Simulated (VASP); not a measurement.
# SnO2 (Cm) in VASP: single point with r2SCAN

Aim: the single point of SnO2 with r2SCAN.

All numbers are computed with VASP 6.6.1; they aren't measurements. Logs are shortened: lines on timing, memory, paths and dates and some standing lists are left out, and cuts for length are marked.

## 1. The cell of the first run

It takes space group Cm (No. 8, monoclinic). The conventional cell has a = 11.000 Å, b = 4.000 Å, c = 4.000 Å, α = 90.00°, β = 111.32°, γ = 90.00°. Sn (site symmetry m) has 6 O at 2.02 to 2.12 Å within 2.7 Å. Sn (site symmetry m) has 6 O at 2.06 to 2.09 Å within 2.7 Å. O (site symmetry m) has 3 Sn at 2.07 to 2.09 Å and 2 O at 2.57 Å within 2.7 Å. Within 2.7 Å of O (site symmetry m) lie 3 Sn at 2.06 to 2.12 Å and 2 O at 2.57 Å. Within 2.7 Å of O (site symmetry m) lie 3 Sn at 2.02 to 2.09 Å and 2 O at 2.57 Å. O (site symmetry m) has 3 Sn at 2.05 to 2.06 Å and 2 O at 2.57 Å within 2.7 Å.

## 2. Single point, r2SCAN (atom 1 (Sn) moved +0.050 Å towards its neighbour atom 2 (Sn) at 3.250 Å)

Contents of POSCAR:

```
SnO2
1.0
   -2.0000686112      2.0000686112      5.1236788559
    2.0000686112     -2.0000686112      5.1236788559
    2.0000686112      2.0000686112     -5.1236788559
Sn O
2 4
Direct
    0.7384619731      0.2461539910      0.4923079820
    0.0000000000      0.0000000000      0.0000000000
    0.7965225900      0.7965225900      0.0000000000
    0.9534774100      0.4534774100      0.5000000000
    0.2034774100      0.2034774100      0.0000000000
    0.5465225900      0.0465225900      0.5000000000
```

Contents of INCAR.step1:

```
PREC     = Accurate       # precision mode
ENCUT    = 520            # plane-wave cutoff, eV
ISMEAR   = 0              # smearing method
SIGMA    = 0.05           # smearing width, eV
LREAL    = F              # projectors in reciprocal space
LASPH    = T              # aspherical terms in the spheres
NELM     = 80             # most SCF steps
NBANDS   = 35             # bands
GGA      = PE             # functional
ALGO     = Normal         # electronic algorithm
EDIFF    = 1E-4           # SCF threshold, eV
LWAVE    = T              # write WAVECAR
LCHARG   = F              # write CHGCAR
```

Contents of INCAR.step2:

```
PREC     = Accurate       # precision mode
ENCUT    = 520            # plane-wave cutoff, eV
EDIFF    = 1E-6           # SCF threshold, eV
ISMEAR   = 0              # smearing method
SIGMA    = 0.05           # smearing width, eV
LREAL    = F              # projectors in reciprocal space
LASPH    = T              # aspherical terms in the spheres
NELM     = 80             # most SCF steps
ALGO     = Normal         # electronic algorithm
ISIF     = 2              # what is computed and relaxed
LWAVE    = F              # write WAVECAR
LCHARG   = F              # write CHGCAR
METAGGA  = R2SCAN         # meta-GGA
LMIXTAU  = T            
NBANDS   = 35             # bands
ISTART   = 1
```

Contents of KPOINTS:

```
Automatic mesh
0
Gamma
  10 10 10
```

Potentials or basis: VASP PAW PBE potentials, release 64 (Sn_d, O).

Run with:

```sh
> cat potpaw_PBE.64/Sn_d/POTCAR potpaw_PBE.64/O/POTCAR > POTCAR
> cp INCAR.step1 INCAR
> mpirun -np 1 vasp_std > vasp.out
> cp INCAR.step2 INCAR
> mpirun -np 1 vasp_std > vasp.out
```

OUTCAR:

```text
PREC = Accurate
   ENCUT = 520
   EDIFF = 1E-6
   ISMEAR = 0
   LREAL = F
   LASPH = T
   NELM = 80
   ISIF = 2
   METAGGA = R2SCAN
   ISTART = 1

 ion  position               nearest neighbor table
   1  0.738  0.246  0.492-   5 2.02   6 2.05   3 2.07   3 2.07   5 2.08   4 2.12   2 3.20   2 3.24
                             2 3.28   2 3.28
   2  0.000  0.000  0.000-   6 2.06   4 2.06   6 2.06   4 2.06   3 2.09   5 2.09   1 3.20   1 3.24
                             1 3.28   1 3.28
   3  0.797  0.797  0.000-   1 2.07   1 2.07   2 2.09
   4  0.953  0.453  0.500-   2 2.06   2 2.06   1 2.12
   5  0.203  0.203  0.000-   1 2.02   1 2.08   2 2.09
   6  0.547  0.047  0.500-   1 2.05   2 2.06   2 2.06

  LATTYP: Found a body centered tetragonal cell.
 ALAT       =     4.0001372224
 C/A-ratio  =     2.5617515455

  Lattice vectors:

 A1 = (  -2.0000686112,   2.0000686112,   5.1236788559)
 A2 = (   2.0000686112,  -2.0000686112,   5.1236788559)
 A3 = (   2.0000686112,   2.0000686112,  -5.1236788559)

Analysis of symmetry for initial positions (statically):
=====================================================================
 Subroutine PRICEL returns:
 Original cell was already a primitive cell.

 Routine SETGRP: Setting up the symmetry group for a
 body centered tetragonal supercell.

 Subroutine GETGRP returns: Found  2 space group operations
 (whereof  2 operations were pure point group operations)
 out of a pool of 16 trial point group operations.

The static configuration has the point symmetry C_1h.

Analysis of symmetry for dynamics (positions and initial velocities):
=====================================================================
 Subroutine PRICEL returns:
 Original cell was already a primitive cell.

 Routine SETGRP: Setting up the symmetry group for a
 body centered tetragonal supercell.

 Subroutine GETGRP returns: Found  2 space group operations
 (whereof  2 operations were pure point group operations)
 out of a pool of 16 trial point group operations.

The dynamic configuration has the point symmetry C_1h.

 Subroutine INISYM returns: Found  2 space group operations
 (whereof  2 operations are pure point group operations),
 and found     1 'primitive' translations

----------------------------------------------------------------------------------------

                                     Primitive cell

  volume of cell :      81.9845

  direct lattice vectors                    reciprocal lattice vectors
    -2.000068611  2.000068611  5.123678856     0.000000000  0.249991424  0.097586132
     2.000068611 -2.000068611  5.123678856     0.249991424  0.000000000  0.097586132
     2.000068611  2.000068611 -5.123678856     0.249991424  0.249991424  0.000000000

  length of vectors
     5.852574982  5.852574982  5.852574982     0.268363122  0.268363122  0.353541262

  position of ions in fractional coordinates (direct lattice)
     0.738461973  0.246153991  0.492307982
     0.000000000  0.000000000  0.000000000
     0.796522590  0.796522590  0.000000000
     0.953477410  0.453477410  0.500000000
     0.203477410  0.203477410  0.000000000
     0.546522590  0.046522590  0.500000000

  ion indices of the primitive-cell ions
   primitive index   ion index
                 1           1
                 2           2
                 3           3
                 4           4
                 5           5
                 6           6

----------------------------------------------------------------------------------------

 KPOINTS: Automatic mesh

Automatic generation of k-mesh.
 Grid dimensions read from file:
 generate k-points for:   10   10   10

 Generating k-lattice:

  Cartesian coordinates                     Fractional coordinates (reciprocal lattice)
     0.000000000  0.024999142  0.009758613     0.100000000  0.000000000  0.000000000
     0.024999142  0.000000000  0.009758613     0.000000000  0.100000000  0.000000000
     0.024999142  0.024999142  0.000000000     0.000000000  0.000000000  0.100000000

  Length of vectors
     0.026836312  0.026836312  0.035354126

  Shift w.r.t. Gamma in fractional coordinates (k-lattice)
     0.000000000  0.000000000  0.000000000

 Subroutine IBZKPT returns following result:
 ===========================================

 Found    282 irreducible k-points:

 Following reciprocal coordinates:
            Coordinates               Weight
  0.000000  0.000000  0.000000      1.000000
  0.100000  0.000000 -0.000000      2.000000
  0.000000  0.100000 -0.000000      4.000000
  0.000000  0.100000 -0.100000      2.000000
  0.200000  0.000000 -0.000000      2.000000
  0.000000  0.200000 -0.000000      4.000000
[... 16 lines left out ...]
  0.300000  0.100000 -0.000000      4.000000
  0.000000  0.400000 -0.100000      4.000000
 [... further k-points ...]
   k-points           NKPTS =    282   k-points in BZ     NKDIM =    282   number of bands    NBANDS=     35
   number of dos      NEDOS =    301   number of ions     NIONS =      6
   total plane-waves  NPLWV = 110592
   dimension x,y,z NGX =    48 NGY =   48 NGZ =   48
   dimension x,y,z NGXF=    96 NGYF=   96 NGZF=   96
   ions per type =               2   4
   NGX,Y,Z   is equivalent  to a cutoff of  13.63, 13.63, 13.63 a.u.
   NGXF,Y,Z  is equivalent  to a cutoff of  27.27, 27.27, 27.27 a.u.
 SYSTEM =  unknown system
   PREC   = accura    normal or accurate (medium, high low for compatibility)
   ISTART =      1    job   : 0-new  1-cont  2-samecut
   ICHARG =      0    charge: 1-file 2-atom 10-const
   ISPIN  =      1    spin polarized calculation?
   LNONCOLLINEAR =      F non collinear calculations
   LSORBIT =      F    spin-orbit coupling
   LASPH  =      T    aspherical Exc in radial PAW
   ENCUT  =  520.0 eV  38.22 Ry    6.18 a.u.  10.88 10.88 10.88*2*pi/ulx,y,z
   NELM   =     80;   NELMIN=  2; NELMDL=  0     # of ELM steps
   EDIFF  = 0.1E-05   stopping-criterion for ELM
   LREAL  =      F    real-space projection
[... 7 lines left out ...]
   TEBEG  =    0.0;   TEEND  =   0.0 temperature during run
   PSTRESS=    0.0 pullay stress
   NELECT =      52.0000    total number of electrons
   NUPDOWN=      -1.0000    fix difference up-down
   EMIN   =  10.00;   EMAX   =-10.00  energy-range for DOS
   EFERMI =   0.00;   METHOD = LEGACY
   ISMEAR =     0;   SIGMA  =   0.05  broadening in eV -4-tet -1-fermi 0-gaus
   EFERMI_NEDOS =   21; number of points for ismear=-14 and -15
   IALGO  =     38    algorithm
   IMIX   =      4    mixing-type and parameters
     AMIX     =   0.40;   BMIX     =  1.00
     AMIX_MAG =   1.60;   BMIX_MAG =  1.00
  volume/ion in A,a.u.               =      13.66        92.21
  Fermi-wavevector in a.u.,A,eV,Ry     =   1.406583  2.658057 26.918799  1.978476
  Thomas-Fermi vector in A             =   2.528929
   LORBIT       =      0    0 simple, 1 ext, 2 COOP (PROOUT), +10 PAW based schemes
   METAGGA = R2SCAN    functional components
   LHFCALC =     F    Hartree Fock is set to
   AEXX    =    0.0000 exact exchange contribution
   IVDW    =     0    specifies the selected vdW correction
   LEPSILON=     F    determine dielectric tensor
   LRPA    =     F    only Hartree local field effects (RPA)
 non-spin polarized calculation
 Gauss-broadening in eV      SIGMA  =   0.05
  energy-cutoff  :      520.00
  volume of cell :       81.98
 maximum number of plane-waves:      2244
 NGX is ok and might be reduce to    48

 number of electron      52.0000005 magnetization

 Free energy of the ion-electron system (eV)
  ---------------------------------------------------
  ext. energy  EPLUGINS =         0.00000000
  ---------------------------------------------------
  free energy    TOTEN  =       -84.07725660 eV

  energy without entropy =      -84.07725660  energy(sigma->0) =      -84.07725660

 E-fermi :   3.8649     XC(G=0): -11.0480

 val. band max:        3.6194369026   @ k =   0.3000   0.3000   0.2000
 cond. band min:       5.9119929197   @ k =   0.0000   0.0000   0.0000
 fundamental gap:      2.2925560170
 Fermi energy:         3.8648504669

 k-point     1 :       0.0000    0.0000    0.0000
  band No.  band energies     occupation
      1     -17.4588      2.00000
      2     -17.4110      2.00000
      3     -17.2230      2.00000
      4     -16.5622      2.00000
      5     -16.4170      2.00000
      6     -16.3871      2.00000
[... 27 lines left out ...]
     34      16.7404      0.00000
     35      17.0452      0.00000

 k-point     2 :       0.1000    0.0000   -0.0000
  band No.  band energies     occupation
      1     -17.4624      2.00000
      2     -17.3518      2.00000
      3     -17.2190      2.00000
      4     -16.5676      2.00000
      5     -16.4156      2.00000
      6     -16.3901      2.00000
[... 27 lines left out ...]
     34      16.3778      0.00000
     35      16.8427      0.00000

 k-point     3 :       0.0000    0.1000   -0.0000
  band No.  band energies     occupation
      1     -17.4782      2.00000
      2     -17.3698      2.00000
      3     -17.1933      2.00000
      4     -16.5667      2.00000
      5     -16.4190      2.00000
      6     -16.3864      2.00000
[... 27 lines left out ...]
     34      16.4050      0.00000
     35      16.8758      0.00000
[... 723 lines left out ...]
 k-point    23 :       0.3000    0.1000   -0.0000
  band No.  band energies     occupation
      1     -17.4169      2.00000
      2     -17.1920      2.00000
      3     -17.0130      2.00000
      4     -16.5514      2.00000
      5     -16.4372      2.00000
      6     -16.3945      2.00000
[... 27 lines left out ...]
     34      16.1958      0.00000
     35      16.3267      0.00000

 k-point    24 :       0.0000    0.4000   -0.1000
  band No.  band energies     occupation
      1     -17.4805      2.00000
      2     -17.2473      2.00000
      3     -16.9432      2.00000
      4     -16.5524      2.00000
      5     -16.4400      2.00000
      6     -16.3918      2.00000
[... 27 lines left out ...]
     34      16.2109      0.00000
     35      16.3323      0.00000

 [... further k-points ...]

------------------------ aborting loop because EDIFF is reached ----------------------------------------

  FORCE on cell =-STRESS in cart. coord.  units (eV):
  Direction    XX          YY          ZZ          XY          YZ          ZX
  --------------------------------------------------------------------------------------
  -------------------------------------------------------------------------------------
  Total       -0.7721336      1.1149989      0.0690811      0.0000000      0.3576609      0.0000000
  in kB      -15.0893780     21.7898039      1.3500142      0.0000000      6.9895684      0.0000000
  external PRESSURE =       2.6834800 kB  Pullay stress =       0.0000000 kB

 VOLUME and BASIS-vectors are now :
 -----------------------------------------------------------------------------
  energy-cutoff  :      520.00
  volume of cell :       81.98
      direct lattice vectors                 reciprocal lattice vectors
    -2.000068611  2.000068611  5.123678856     0.000000000  0.249991424  0.097586132
     2.000068611 -2.000068611  5.123678856     0.249991424  0.000000000  0.097586132
     2.000068611  2.000068611 -5.123678856     0.249991424  0.249991424  0.000000000

 POSITION                                       TOTAL-FORCE (eV/Angst)
 -----------------------------------------------------------------------------------
     -0.00000      1.96930      2.52243        -0.000000      0.597322      1.107089
      0.00000      0.00000      0.00000        -0.000000     -0.031178     -0.380745
      0.00000      0.00000      8.16225        -0.000000     -0.021756     -0.117935
      0.00000      2.00007      4.64695         0.000000     -0.024069     -0.195368
      0.00000      0.00000      2.08511         0.000000     -0.513364     -0.141745
      0.00000      2.00007      0.47673        -0.000000     -0.006956     -0.271296
 -----------------------------------------------------------------------------------
    total drift:                               -0.000002     -0.000202     -0.001291

  FREE ENERGIE OF THE ION-ELECTRON SYSTEM (eV)
  ---------------------------------------------------
  free  energy   TOTEN  =       -84.0772566025 eV

  energy  without entropy=      -84.0772566025  energy(sigma->0) =      -84.07725660
```

Wall time 3.4 h (1 thread of Oxide Virtual Turin-like, shared host); peak memory 0.77 GiB.

What came out:

- Free energy: -84.0773 eV
- Pressure: 0.3 GPa
- Largest force: 1.258 eV/Å
- Band gap on the k mesh: 2.29 eV (least direct gap 2.61 eV)

Forces in eV/Å, atoms in the order of the input:
```
Sn   0.000  0.597  1.107
Sn   0.000 -0.031 -0.381
O    0.000 -0.022 -0.118
O    0.000 -0.024 -0.195
O    0.000 -0.513 -0.142
O    0.000 -0.007 -0.271
```

Caveat: the cell differs from its parent crystal (atom 1 (Sn) moved +0.050 Å towards its neighbour atom 2 (Sn) at 3.250 Å); the PAW data sets were made with another functional, which shifts forces and pressure a little; spin-orbit coupling is left out, which moves the levels of the heavy elements.
